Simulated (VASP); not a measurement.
# Zn (P6_3/mmc) in VASP: a series of runs

Runs on Zn. Level: r2SCAN. Tasks: single point, relaxation of cell and atoms.

All numbers are computed with VASP 6.6.1; they aren't measurements. Logs are shortened: lines on timing, memory, paths and dates and some standing lists are left out, and cuts for length are marked.

### Step 1. The cell of the first run

It takes space group P6_3/mmc (No. 194, hexagonal). The conventional cell has a = 2.665 Å, b = 2.665 Å, c = 4.947 Å, α = 90.00°, β = 90.00°, γ = 120.00°. Within 3.5 Å of Zn (site symmetry -6m2) lie 12 Zn at 2.66 to 2.91 Å.

### Step 2. Single point, r2SCAN

The input, POSCAR:

```
Zn
1.0
    2.6647980532      0.0000000000      0.0000000000
   -1.3323990266      2.3077828100      0.0000000000
    0.0000000000      0.0000000000      4.9467000000
Zn
2
Direct
    0.3333333333      0.6666666667      0.2500000000
    0.6666666667      0.3333333333      0.7500000000
```

The input, INCAR.step1:

```
SYSTEM = Zn
ALGO = Normal
EDIFF = 1E-5
ENCUT = 550
GGA = PE
GGA_COMPAT = .FALSE.
ISMEAR = 0
LASPH = .TRUE.
LCHARG = .FALSE.
LREAL = .FALSE.
LWAVE = .TRUE.
NBANDS = 19
NELM = 120
PREC = Accurate
SIGMA = 0.1
```

The input, INCAR.step2:

```
SYSTEM = Zn
ALGO = Normal
EDIFF = 1E-6
ENCUT = 550
GGA_COMPAT = .FALSE.
ISIF = 2
ISMEAR = 0
ISTART = 1
LASPH = .TRUE.
LCHARG = .FALSE.
LMIXTAU = .TRUE.
LREAL = .FALSE.
LWAVE = .FALSE.
METAGGA = R2SCAN
NBANDS = 19
NELM = 120
PREC = Accurate
SIGMA = 0.1
```

The input, KPOINTS:

```
k-points
0
G
  6 6 4
  0 0 0
```

Potentials or basis: VASP PAW PBE potentials, release 64 (Zn).

Command:

```
$ cat potpaw_PBE.64/Zn/POTCAR > POTCAR
$ cp INCAR.step1 INCAR
$ mpirun -np 1 vasp_std > vasp.out
$ cp INCAR.step2 INCAR
$ mpirun -np 1 vasp_std > vasp.out
```

OUTCAR:

```text
SYSTEM = Zn
   EDIFF = 1E-6
   ENCUT = 550
   ISIF = 2
   ISMEAR = 0
   ISTART = 1
   LASPH = .TRUE.
   LREAL = .FALSE.
   METAGGA = R2SCAN
   NELM = 120
   PREC = Accurate

 ion  position               nearest neighbor table
   1  0.333  0.667  0.250-   2 2.91   2 2.91   2 2.91   2 2.91   2 2.91   2 2.91
   2  0.667  0.333  0.750-   1 2.91   1 2.91   1 2.91   1 2.91   1 2.91   1 2.91

  LATTYP: Found a hexagonal cell.
 ALAT       =     2.6647980532
 C/A-ratio  =     1.8563132745

  Lattice vectors:

 A1 = (   2.6647980532,   0.0000000000,   0.0000000000)
 A2 = (  -1.3323990266,   2.3077828100,   0.0000000000)
 A3 = (   0.0000000000,   0.0000000000,   4.9467000000)

Analysis of symmetry for initial positions (statically):
=====================================================================
 Subroutine PRICEL returns:
 Original cell was already a primitive cell.

 Routine SETGRP: Setting up the symmetry group for a
 hexagonal supercell.

 Subroutine GETGRP returns: Found 24 space group operations
 (whereof 12 operations were pure point group operations)
 out of a pool of 24 trial point group operations.

The static configuration has the point symmetry D_3d.
 The point group associated with its full space group is D_6h.

Analysis of symmetry for dynamics (positions and initial velocities):
=====================================================================
 Subroutine PRICEL returns:
 Original cell was already a primitive cell.

 Routine SETGRP: Setting up the symmetry group for a
 hexagonal supercell.

 Subroutine GETGRP returns: Found 24 space group operations
 (whereof 12 operations were pure point group operations)
 out of a pool of 24 trial point group operations.

The dynamic configuration has the point symmetry D_3d.
 The point group associated with its full space group is D_6h.

 Subroutine INISYM returns: Found 24 space group operations
 (whereof 12 operations are pure point group operations),
 and found     1 'primitive' translations

----------------------------------------------------------------------------------------

                                     Primitive cell

  volume of cell :      30.4211

  direct lattice vectors                    reciprocal lattice vectors
     2.664798053  0.000000000  0.000000000     0.375262958  0.216658170  0.000000000
    -1.332399027  2.307782810  0.000000000     0.000000000  0.433316340  0.000000000
     0.000000000  0.000000000  4.946700000     0.000000000  0.000000000  0.202154972

  length of vectors
     2.664798053  2.664798053  4.946700000     0.433316340  0.433316340  0.202154972

  position of ions in fractional coordinates (direct lattice)
     0.333333333  0.666666667  0.250000000
     0.666666667  0.333333333  0.750000000

  ion indices of the primitive-cell ions
   primitive index   ion index
                 1           1
                 2           2

----------------------------------------------------------------------------------------

 KPOINTS: k-points

Automatic generation of k-mesh.
 Grid dimensions read from file:
 generate k-points for:    6    6    4

 Generating k-lattice:

  Cartesian coordinates                     Fractional coordinates (reciprocal lattice)
     0.062543826  0.036109695  0.000000000     0.166666667 -0.000000000  0.000000000
     0.000000000  0.072219390  0.000000000     0.000000000  0.166666667  0.000000000
     0.000000000  0.000000000  0.050538743     0.000000000  0.000000000  0.250000000

  Length of vectors
     0.072219390  0.072219390  0.050538743

  Shift w.r.t. Gamma in fractional coordinates (k-lattice)
     0.000000000  0.000000000  0.000000000

 Subroutine IBZKPT returns following result:
 ===========================================

 Found     21 irreducible k-points:

 Following reciprocal coordinates:
            Coordinates               Weight
  0.000000  0.000000  0.000000      1.000000
  0.166667  0.000000  0.000000      6.000000
  0.333333  0.000000  0.000000      6.000000
  0.500000 -0.000000  0.000000      3.000000
  0.166667  0.166667  0.000000      6.000000
  0.333333  0.166667  0.000000     12.000000
[... 13 lines left out ...]
  0.333333  0.166667  0.500000     12.000000
  0.333333  0.333333  0.500000      2.000000
   k-points           NKPTS =     21   k-points in BZ     NKDIM =     21   number of bands    NBANDS=     19
   number of dos      NEDOS =    301   number of ions     NIONS =      2
   total plane-waves  NPLWV =  16000
   dimension x,y,z NGX =    20 NGY =   20 NGZ =   40
   dimension x,y,z NGXF=    40 NGYF=   40 NGZF=   80
   ions per type =               2
   NGX,Y,Z   is equivalent  to a cutoff of  12.48, 12.48, 13.44 a.u.
   NGXF,Y,Z  is equivalent  to a cutoff of  24.95, 24.95, 26.89 a.u.
 SYSTEM =  Zn
   PREC   = accura    normal or accurate (medium, high low for compatibility)
   ISTART =      1    job   : 0-new  1-cont  2-samecut
   ICHARG =      0    charge: 1-file 2-atom 10-const
   ISPIN  =      1    spin polarized calculation?
   LNONCOLLINEAR =      F non collinear calculations
   LSORBIT =      F    spin-orbit coupling
   LASPH  =      T    aspherical Exc in radial PAW
   ENCUT  =  550.0 eV  40.42 Ry    6.36 a.u.   5.10  5.10  9.46*2*pi/ulx,y,z
   NELM   =    120;   NELMIN=  2; NELMDL=  0     # of ELM steps
   EDIFF  = 0.1E-05   stopping-criterion for ELM
   LREAL  =      F    real-space projection
   EDIFFG = 0.1E-04   stopping-criterion for IOM
   NSW    =      0    number of steps for IOM
   IBRION =     -1    ionic relax: 0-MD 1-quasi-New 2-CG
   NFREE  =      0    steps in history (QN), initial steepest desc. (CG)
   ISIF   =      2    stress and relaxation
   ISYM   =      2    0-nonsym 1-usesym 2-fastsym
   POTIM  = 0.5000    time-step for ionic-motion
   TEBEG  =    0.0;   TEEND  =   0.0 temperature during run
   PSTRESS=    0.0 pullay stress
   NELECT =      24.0000    total number of electrons
   NUPDOWN=      -1.0000    fix difference up-down
   EMIN   =  10.00;   EMAX   =-10.00  energy-range for DOS
   EFERMI =   0.00;   METHOD = LEGACY
   ISMEAR =     0;   SIGMA  =   0.10  broadening in eV -4-tet -1-fermi 0-gaus
   EFERMI_NEDOS =   21; number of points for ismear=-14 and -15
   IALGO  =     38    algorithm
   IMIX   =      4    mixing-type and parameters
     AMIX     =   0.40;   BMIX     =  1.00
     AMIX_MAG =   1.60;   BMIX_MAG =  1.00
  volume/ion in A,a.u.               =      15.21       102.65
  Fermi-wavevector in a.u.,A,eV,Ry     =   1.512703  2.858594 31.133805  2.288270
  Thomas-Fermi vector in A             =   2.622592
   LORBIT       =      0    0 simple, 1 ext, 2 COOP (PROOUT), +10 PAW based schemes
   METAGGA = R2SCAN    functional components
   LHFCALC =     F    Hartree Fock is set to
   AEXX    =    0.0000 exact exchange contribution
   IVDW    =     0    specifies the selected vdW correction
   LEPSILON=     F    determine dielectric tensor
   LRPA    =     F    only Hartree local field effects (RPA)
 non-spin polarized calculation
 Gauss-broadening in eV      SIGMA  =   0.10
  energy-cutoff  :      550.00
  volume of cell :       30.42
 maximum number of plane-waves:       903
   NGX = 11   NGY = 11   NGZ = 19

 number of electron      24.0000012 magnetization

 Free energy of the ion-electron system (eV)
  ---------------------------------------------------
  ext. energy  EPLUGINS =         0.00000000
  ---------------------------------------------------
  free energy    TOTEN  =       -17.70693777 eV

  energy without entropy =      -17.70118025  energy(sigma->0) =      -17.70405901

 E-fermi :   3.3042     XC(G=0): -12.6233

 val. band max:        3.2221157719   @ k =   0.5000  -0.0000   0.5000
 cond. band min:       3.3076953594   @ k =   0.0000   0.0000   0.2500
 fundamental gap:      0.0855795874
 Fermi energy:         3.3042437051

 k-point     1 :       0.0000    0.0000    0.0000
  band No.  band energies     occupation
      1      -7.8791      2.00000
      2      -5.9726      2.00000
      3      -5.2292      2.00000
      4      -4.9956      2.00000
      5      -4.9956      2.00000
      6      -4.9444      2.00000
[... 11 lines left out ...]
     18      23.0147      0.00000
     19      23.0147      0.00000

 k-point     2 :       0.1667    0.0000    0.0000
  band No.  band energies     occupation
      1      -7.0393      2.00000
      2      -5.6700      2.00000
      3      -5.1832      2.00000
      4      -5.0547      2.00000
      5      -4.9589      2.00000
      6      -4.8566      2.00000
[... 11 lines left out ...]
     18      19.9507      0.00000
     19      21.0327      0.00000

 k-point     3 :       0.3333    0.0000    0.0000
  band No.  band energies     occupation
      1      -5.7224      2.00000
      2      -5.6043      2.00000
      3      -5.3335      2.00000
      4      -4.9810      2.00000
      5      -4.9039      2.00000
      6      -4.7937      2.00000
[... 11 lines left out ...]
     18      18.3756      0.00000
     19      20.4131      0.00000

 k-point     4 :       0.5000   -0.0000    0.0000
  band No.  band energies     occupation
      1      -5.7628      2.00000
      2      -5.6723      2.00000
      3      -5.5022      2.00000
      4      -5.0125      2.00000
      5      -4.8473      2.00000
      6      -4.8378      2.00000
[... 11 lines left out ...]
     18      17.8418      0.00000
     19      19.3093      0.00000

 k-point     5 :       0.1667    0.1667    0.0000
  band No.  band energies     occupation
      1      -5.6833      2.00000
      2      -5.3572      2.00000
      3      -5.2788      2.00000
      4      -5.1884      2.00000
      5      -5.0737      2.00000
      6      -4.9173      2.00000
[... 11 lines left out ...]
     18      16.8989      0.00000
     19      18.2198      0.00000

 k-point     6 :       0.3333    0.1667    0.0000
  band No.  band energies     occupation
      1      -5.5188      2.00000
      2      -5.4144      2.00000
      3      -5.4095      2.00000
      4      -5.0077      2.00000
      5      -4.8802      2.00000
      6      -4.8770      2.00000
[... 11 lines left out ...]
     18      14.8335      0.00000
     19      16.1992      0.00000

 k-point     7 :       0.3333    0.3333    0.0000
  band No.  band energies     occupation
      1      -5.3546      2.00000
      2      -5.1790      2.00000
      3      -5.1790      2.00000
      4      -5.0941      2.00000
      5      -5.0133      2.00000
      6      -5.0133      2.00000
[... 11 lines left out ...]
     18       9.5259      0.00000
     19      12.1482      0.00000

 k-point     8 :       0.0000    0.0000    0.2500
  band No.  band energies     occupation
      1      -7.4920      2.00000
      2      -6.0322      2.00000
      3      -5.2122      2.00000
      4      -4.9985      2.00000
      5      -4.9985      2.00000
      6      -4.9603      2.00000
[... 190 lines left out ...]
 k-point    17 :       0.3333    0.0000    0.5000
  band No.  band energies     occupation
      1      -5.6309      2.00000
      2      -5.6309      2.00000
      3      -5.3392      2.00000
      4      -5.3392      2.00000
      5      -4.6208      2.00000
      6      -4.6208      2.00000
[... 11 lines left out ...]
     18      16.6401      0.00000
     19      19.4657      0.00000

 k-point    18 :       0.5000   -0.0000    0.5000
  band No.  band energies     occupation
      1      -5.7378      2.00000
      2      -5.7378      2.00000
      3      -5.4258      2.00000
      4      -5.4258      2.00000
      5      -4.6380      2.00000
      6      -4.6380      2.00000
[... 11 lines left out ...]
     18      15.6185      0.00000
     19      17.0076      0.00000

 k-point    19 :       0.1667    0.1667    0.5000
  band No.  band energies     occupation
      1      -5.3772      2.00000
      2      -5.3772      2.00000
      3      -5.1916      2.00000
      4      -5.1916      2.00000
      5      -5.1463      2.00000
      6      -5.1463      2.00000
[... 11 lines left out ...]
     18      12.6699      0.00000
     19      24.7261      0.00000

 k-point    20 :       0.3333    0.1667    0.5000
  band No.  band energies     occupation
      1      -5.4948      2.00000
      2      -5.4948      2.00000
      3      -5.3140      2.00000
      4      -5.3140      2.00000
      5      -4.7951      2.00000
      6      -4.7951      2.00000
[... 11 lines left out ...]
     18      13.3895      0.00000
     19      19.1733      0.00000

 k-point    21 :       0.3333    0.3333    0.5000
  band No.  band energies     occupation
      1      -5.2658      2.00000
      2      -5.2658      2.00000
      3      -5.1543      2.00000
      4      -5.1543      2.00000
      5      -4.9814      2.00000
      6      -4.9814      2.00000
[... 11 lines left out ...]
     18      15.7328      0.00000
     19      18.3098      0.00000

------------------------ aborting loop because EDIFF is reached ----------------------------------------

  FORCE on cell =-STRESS in cart. coord.  units (eV):
  Direction    XX          YY          ZZ          XY          YZ          ZX
  --------------------------------------------------------------------------------------
  -------------------------------------------------------------------------------------
  Total       -0.7558509     -0.7558509     -0.0767970      0.0000000     -0.0000000      0.0000000
  in kB      -39.8081429    -39.8081429     -4.0446437      0.0000000     -0.0000000      0.0000000
  external PRESSURE =     -27.8869765 kB  Pullay stress =       0.0000000 kB

 VOLUME and BASIS-vectors are now :
 -----------------------------------------------------------------------------
  energy-cutoff  :      550.00
  volume of cell :       30.42
      direct lattice vectors                 reciprocal lattice vectors
     2.664798053  0.000000000  0.000000000     0.375262958  0.216658170  0.000000000
    -1.332399027  2.307782810  0.000000000     0.000000000  0.433316340  0.000000000
     0.000000000  0.000000000  4.946700000     0.000000000  0.000000000  0.202154972

 POSITION                                       TOTAL-FORCE (eV/Angst)
 -----------------------------------------------------------------------------------
     -0.00000      1.53852      1.23667        -0.000000     -0.000000      0.000000
      1.33240      0.76926      3.71002         0.000000      0.000000      0.000000
 -----------------------------------------------------------------------------------
    total drift:                               -0.000000      0.000000      0.000000

  FREE ENERGIE OF THE ION-ELECTRON SYSTEM (eV)
  ---------------------------------------------------
  free  energy   TOTEN  =       -17.7069377697 eV

  energy  without entropy=      -17.7011802482  energy(sigma->0) =      -17.70405901
```

Wall time 44 s (1 thread of Intel Xeon 8481C, shared host); peak memory 0.15 GiB.

What came out:

- Free energy: -17.7069 eV
- Pressure: -2.8 GPa
- Band gap on the k mesh: zero (bands 12 and 13 overlap by 4.05 eV)

Caveat: the k points lie up to 0.45 Å⁻¹ apart, too coarse for converged energies and pressures of a metal; the PAW data sets were made with another functional, which shifts forces and pressure a little.

[end of part 1 of 2]

The gap in the log of VASP goes by the Fermi energy; the results here count the filled bands.